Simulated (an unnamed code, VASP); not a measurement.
## Two plane-wave programs on TaN

```
Ta N
1.0
     2.99450    0.00000    0.00000
    -1.49725    2.59331    0.00000
     0.00000    0.00000    2.78190
Ta N
1 1
Direct
  0.33333 0.66667 0.50000
  0.00000 0.00000 0.00000
```

Alike in both runs: task single point; functional PBE; k mesh 18 × 18 × 16; occupations gaussian, width 0.15 eV; no spin polarisation.

|  | VASP | unnamed code |
| --- | --- | --- |
| version | VASP 6.6.1 | unnamed code |
| potentials or method | VASP PAW PBE potentials, release 64 (Ta_pv, N) | scalar-relativistic, plane waves, PAW |
| plane-wave cutoff (eV) | 520 | 520 |
| valence electrons in the cell | 16 | 18 |

```csv
,VASP,unnamed code,unnamed code less VASP
gap on the k mesh at the Fermi level (eV),none,none,-
pressure (GPa),6.7,6.0,-0.73
"traceless stress, the component that is largest in VASP (GPa)",24.76,24.62,-0.137
```

A gap of «none» marks a metal or a gap that the smearing closes. With one functional, cell and mesh, what is left measures potentials, basis and numerics. VASP's potentials hold 16 valence electrons a cell and the unnamed code's 18, so a difference there can come from the potentials and not from the codes.

Spin-orbit coupling is off throughout.

Run times:

- unnamed code: 10 s of wall time on 1 thread of an Arm Neoverse V1, started by `dft run input.yaml --threads 1 --pin off --max-ram 2048MiB --backend cpu --events-out ev --progress --plain --runs-dir out`.

Each run was timed once on a shared host, so it is rough. A time includes anything else that the run computed. The unnamed code was a development build. These times show the scale of the cost.
